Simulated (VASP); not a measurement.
# KF (Pm-3m) in VASP: notebook

KF is run at these levels: PBE, PBEsol, r2SCAN; tasks: single point.

Everything below comes from runs of VASP 6.6.1. Logs are shortened: lines on timing, memory, paths and dates and some standing lists are left out, and cuts for length are marked.

### Step 1. The cell of the first run

Symmetry: Pm-3m, No. 221, cubic system. Conventional cell: a = 3.179 Å, b = 3.179 Å, c = 3.179 Å, α = 90.00°, β = 90.00°, γ = 90.00°. K (site symmetry m-3m) has 8 F at 2.75 Å and 6 K at 3.18 Å within 3.6 Å. F (site symmetry m-3m) has 8 K at 2.75 Å and 6 F at 3.18 Å within 3.6 Å.

### Step 2. Single point, PBE

INCAR reads:

```
SYSTEM = KF
PREC = Accurate ; ENCUT = 600
EDIFF = 1E-6 ; ISMEAR = 0
SIGMA = 0.01 ; LREAL = .False.
LASPH = .True. ; NELM = 120
ALGO = Normal ; ISIF = 2
LWAVE = .False. ; LCHARG = .False.
GGA = PE ; NBANDS = 15
GGA_COMPAT = .False.
```

KPOINTS reads:

```
Automatic mesh
0
Gamma
  4 4 4
  0 0 0
```

POSCAR reads:

```
KF
1.0
    3.1788706815      0.0000000000      0.0000000000
    0.0000000000      3.1788706815      0.0000000000
    0.0000000000      0.0000000000      3.1788706815
K F
1 1
Direct
    0.0000000000      0.0000000000      0.0000000000
    0.5000000000      0.5000000000      0.5000000000
```

Potentials or basis: VASP PAW PBE potentials, release 64 (K_sv, F).

Launch:

```console
$ cat potpaw_PBE.64/K_sv/POTCAR potpaw_PBE.64/F/POTCAR > POTCAR
$ mpirun -np 1 vasp_std > vasp.out
```

OUTCAR:

```text
SYSTEM = KF
   PREC = Accurate
   ENCUT = 600
   EDIFF = 1E-6
   ISMEAR = 0
   LREAL = .False.
   LASPH = .True.
   NELM = 120
   ISIF = 2
   GGA = PE

 ion  position               nearest neighbor table
   1  0.000  0.000  0.000-   2 2.75   2 2.75   2 2.75   2 2.75   2 2.75   2 2.75   2 2.75   2 2.75

   2  0.500  0.500  0.500-   1 2.75   1 2.75   1 2.75   1 2.75   1 2.75   1 2.75   1 2.75   1 2.75

  LATTYP: Found a simple cubic cell.
 ALAT       =     3.1788706815

  Lattice vectors:

 A1 = (   3.1788706815,   0.0000000000,   0.0000000000)
 A2 = (   0.0000000000,   3.1788706815,   0.0000000000)
 A3 = (   0.0000000000,   0.0000000000,   3.1788706815)

Analysis of symmetry for initial positions (statically):
=====================================================================
 Subroutine PRICEL returns:
 Original cell was already a primitive cell.

 Routine SETGRP: Setting up the symmetry group for a
 simple cubic supercell.

 Subroutine GETGRP returns: Found 48 space group operations
 (whereof 48 operations were pure point group operations)
 out of a pool of 48 trial point group operations.

The static configuration has the point symmetry O_h .

Analysis of symmetry for dynamics (positions and initial velocities):
=====================================================================
 Subroutine PRICEL returns:
 Original cell was already a primitive cell.

 Routine SETGRP: Setting up the symmetry group for a
 simple cubic supercell.

 Subroutine GETGRP returns: Found 48 space group operations
 (whereof 48 operations were pure point group operations)
 out of a pool of 48 trial point group operations.

The dynamic configuration has the point symmetry O_h .

 Subroutine INISYM returns: Found 48 space group operations
 (whereof 48 operations are pure point group operations),
 and found     1 'primitive' translations

----------------------------------------------------------------------------------------

                                     Primitive cell

  volume of cell :      32.1232

  direct lattice vectors                    reciprocal lattice vectors
     3.178870681  0.000000000  0.000000000     0.314577125  0.000000000  0.000000000
     0.000000000  3.178870681  0.000000000     0.000000000  0.314577125  0.000000000
     0.000000000  0.000000000  3.178870681     0.000000000  0.000000000  0.314577125

  length of vectors
     3.178870681  3.178870681  3.178870681     0.314577125  0.314577125  0.314577125

  position of ions in fractional coordinates (direct lattice)
     0.000000000  0.000000000  0.000000000
     0.500000000  0.500000000  0.500000000

  ion indices of the primitive-cell ions
   primitive index   ion index
                 1           1
                 2           2

----------------------------------------------------------------------------------------

 KPOINTS: Automatic mesh

Automatic generation of k-mesh.
 Grid dimensions read from file:
 generate k-points for:    4    4    4

 Generating k-lattice:

  Cartesian coordinates                     Fractional coordinates (reciprocal lattice)
     0.078644281  0.000000000  0.000000000     0.250000000  0.000000000  0.000000000
     0.000000000  0.078644281  0.000000000     0.000000000  0.250000000  0.000000000
     0.000000000  0.000000000  0.078644281     0.000000000  0.000000000  0.250000000

  Length of vectors
     0.078644281  0.078644281  0.078644281

  Shift w.r.t. Gamma in fractional coordinates (k-lattice)
     0.000000000  0.000000000  0.000000000

 Subroutine IBZKPT returns following result:
 ===========================================

 Found     10 irreducible k-points:

 Following reciprocal coordinates:
            Coordinates               Weight
  0.000000  0.000000  0.000000      1.000000
  0.250000  0.000000  0.000000      6.000000
  0.500000  0.000000  0.000000      3.000000
  0.250000  0.250000  0.000000     12.000000
  0.500000  0.250000  0.000000     12.000000
  0.500000  0.500000  0.000000      3.000000
  0.250000  0.250000  0.250000      8.000000
  0.500000  0.250000  0.250000     12.000000
  0.500000  0.500000  0.250000      6.000000
  0.500000  0.500000  0.500000      1.000000
   k-points           NKPTS =     10   k-points in BZ     NKDIM =     10   number of bands    NBANDS=     15
   number of dos      NEDOS =    301   number of ions     NIONS =      2
   total plane-waves  NPLWV =  21952
   dimension x,y,z NGX =    28 NGY =   28 NGZ =   28
   dimension x,y,z NGXF=    56 NGYF=   56 NGZF=   56
   ions per type =               1   1
   NGX,Y,Z   is equivalent  to a cutoff of  14.64, 14.64, 14.64 a.u.
   NGXF,Y,Z  is equivalent  to a cutoff of  29.29, 29.29, 29.29 a.u.
 SYSTEM =  KF
   PREC   = accura    normal or accurate (medium, high low for compatibility)
   ISTART =      0    job   : 0-new  1-cont  2-samecut
   ICHARG =      2    charge: 1-file 2-atom 10-const
   ISPIN  =      1    spin polarized calculation?
   LNONCOLLINEAR =      F non collinear calculations
   LSORBIT =      F    spin-orbit coupling
   LASPH  =      T    aspherical Exc in radial PAW
   ENCUT  =  600.0 eV  44.10 Ry    6.64 a.u.   6.35  6.35  6.35*2*pi/ulx,y,z
   NELM   =    120;   NELMIN=  2; NELMDL= -5     # of ELM steps
   EDIFF  = 0.1E-05   stopping-criterion for ELM
   LREAL  =      F    real-space projection
   EDIFFG = 0.1E-04   stopping-criterion for IOM
   NSW    =      0    number of steps for IOM
   IBRION =     -1    ionic relax: 0-MD 1-quasi-New 2-CG
   NFREE  =      0    steps in history (QN), initial steepest desc. (CG)
   ISIF   =      2    stress and relaxation
   ISYM   =      2    0-nonsym 1-usesym 2-fastsym
   POTIM  = 0.5000    time-step for ionic-motion
   TEBEG  =    0.0;   TEEND  =   0.0 temperature during run
   PSTRESS=    0.0 pullay stress
   NELECT =      16.0000    total number of electrons
   NUPDOWN=      -1.0000    fix difference up-down
   EMIN   =  10.00;   EMAX   =-10.00  energy-range for DOS
   EFERMI =   0.00;   METHOD = LEGACY
   ISMEAR =     0;   SIGMA  =   0.01  broadening in eV -4-tet -1-fermi 0-gaus
   EFERMI_NEDOS =   21; number of points for ismear=-14 and -15
   IALGO  =     38    algorithm
   IMIX   =      4    mixing-type and parameters
     AMIX     =   0.40;   BMIX     =  1.00
     AMIX_MAG =   1.60;   BMIX_MAG =  1.00
  volume/ion in A,a.u.               =      16.06       108.39
  Fermi-wavevector in a.u.,A,eV,Ry     =   1.297703  2.452303 22.912660  1.684033
  Thomas-Fermi vector in A             =   2.429078
   LORBIT       =      0    0 simple, 1 ext, 2 COOP (PROOUT), +10 PAW based schemes
   GGA     = PE    functional components
   LHFCALC =     F    Hartree Fock is set to
   AEXX    =    0.0000 exact exchange contribution
   IVDW    =     0    specifies the selected vdW correction
   LEPSILON=     F    determine dielectric tensor
   LRPA    =     F    only Hartree local field effects (RPA)
 non-spin polarized calculation
 Gauss-broadening in eV      SIGMA  =   0.01
  energy-cutoff  :      600.00
  volume of cell :       32.12
 maximum number of plane-waves:      1108
 NGX is ok and might be reduce to    28
   NGX = 13   NGY = 13   NGZ = 13

 number of electron      15.9999991 magnetization

 Free energy of the ion-electron system (eV)
  ---------------------------------------------------
  ext. energy  EPLUGINS =         0.00000000
  ---------------------------------------------------
  free energy    TOTEN  =        -8.06991795 eV

  energy without entropy =       -8.06991795  energy(sigma->0) =       -8.06991795

 E-fermi :  -1.6538     XC(G=0):  -9.3914

 val. band max:       -1.7946769671   @ k =   0.5000   0.5000   0.0000
 cond. band min:       5.0040339485   @ k =   0.0000   0.0000   0.0000
 fundamental gap:      6.7987109157
 Fermi energy:        -1.6537836670

 k-point     1 :       0.0000    0.0000    0.0000
  band No.  band energies     occupation
      1     -28.6514      2.00000
      2     -20.7598      2.00000
      3     -11.5837      2.00000
      4     -11.5837      2.00000
      5     -11.5837      2.00000
      6      -1.8319      2.00000
      7      -1.8319      2.00000
      8      -1.8319      2.00000
      9       5.0040      0.00000
     10       6.5816      0.00000
     11       6.5816      0.00000
     12      12.4921      0.00000
     13      12.4921      0.00000
     14      12.4921      0.00000
     15      20.2352      0.00000

 k-point     2 :       0.2500    0.0000    0.0000
  band No.  band energies     occupation
      1     -28.5689      2.00000
      2     -20.7870      2.00000
      3     -11.9945      2.00000
      4     -11.5147      2.00000
      5     -11.5147      2.00000
      6      -2.5373      2.00000
      7      -1.9043      2.00000
      8      -1.9043      2.00000
      9       6.4901      0.00000
     10       7.0499      0.00000
     11       8.0291      0.00000
     12      11.6532      0.00000
     13      11.6532      0.00000
     14      12.6733      0.00000
     15      17.3939      0.00000

 k-point     3 :       0.5000    0.0000    0.0000
  band No.  band energies     occupation
      1     -28.4837      2.00000
      2     -20.8200      2.00000
      3     -12.3654      2.00000
      4     -11.4439      2.00000
      5     -11.4439      2.00000
      6      -3.1224      2.00000
      7      -1.9816      2.00000
      8      -1.9816      2.00000
      9       7.6436      0.00000
     10       8.0599      0.00000
     11       9.8294      0.00000
     12      11.0146      0.00000
     13      11.0146      0.00000
     14      12.8670      0.00000
     15      15.4281      0.00000
[... 91 lines left out ...]
 k-point     9 :       0.5000    0.5000    0.2500
  band No.  band energies     occupation
      1     -28.2884      2.00000
      2     -20.6197      2.00000
      3     -12.3925      2.00000
      4     -12.3925      2.00000
      5     -11.8217      2.00000
      6      -2.6882      2.00000
      7      -2.6882      2.00000
      8      -2.4234      2.00000
      9       7.9397      0.00000
     10       9.5222      0.00000
     11       9.5222      0.00000
     12       9.5790      0.00000
     13      13.9831      0.00000
     14      13.9831      0.00000
     15      14.2477      0.00000

 k-point    10 :       0.5000    0.5000    0.5000
  band No.  band energies     occupation
      1     -28.2259      2.00000
      2     -20.5716      2.00000
      3     -12.2632      2.00000
      4     -12.2632      2.00000
      5     -12.2632      2.00000
      6      -2.9629      2.00000
      7      -2.9629      2.00000
      8      -2.9629      2.00000
      9       8.9882      0.00000
     10       8.9882      0.00000
     11       8.9882      0.00000
     12      14.2779      0.00000
     13      14.2779      0.00000
     14      14.2779      0.00000
     15      14.3340      0.00000

------------------------ aborting loop because EDIFF is reached ----------------------------------------

  FORCE on cell =-STRESS in cart. coord.  units (eV):
  Direction    XX          YY          ZZ          XY          YZ          ZX
  --------------------------------------------------------------------------------------
  -------------------------------------------------------------------------------------
  Total        0.5956178      0.5956178      0.5956178      0.0000000      0.0000000      0.0000000
  in kB       29.7070606     29.7070606     29.7070606      0.0000000      0.0000000      0.0000000
  external PRESSURE =      29.7070606 kB  Pullay stress =       0.0000000 kB

 VOLUME and BASIS-vectors are now :
 -----------------------------------------------------------------------------
  energy-cutoff  :      600.00
  volume of cell :       32.12
      direct lattice vectors                 reciprocal lattice vectors
     3.178870681  0.000000000  0.000000000     0.314577125  0.000000000  0.000000000
     0.000000000  3.178870681  0.000000000     0.000000000  0.314577125  0.000000000
     0.000000000  0.000000000  3.178870681     0.000000000  0.000000000  0.314577125

 POSITION                                       TOTAL-FORCE (eV/Angst)
 -----------------------------------------------------------------------------------
      0.00000      0.00000      0.00000         0.000000      0.000000      0.000000
      1.58944      1.58944      1.58944         0.000000      0.000000      0.000000
 -----------------------------------------------------------------------------------
    total drift:                                0.000000      0.000000      0.000000

  FREE ENERGIE OF THE ION-ELECTRON SYSTEM (eV)
  ---------------------------------------------------
  free  energy   TOTEN  =        -8.0699179483 eV

  energy  without entropy=       -8.0699179483  energy(sigma->0) =       -8.06991795
```

Wall time 15 s (1 thread of AMD EPYC 7R13, shared host); peak memory 0.12 GiB.

What came out:

* Free energy: -8.0699 eV
* Pressure: 3.0 GPa
* Band gap on the k mesh: 6.80 eV, indirect (least direct gap 6.84 eV)

Caveat: the k points lie up to 0.49 Å⁻¹ apart.

(Continued in part 2 of 2.)
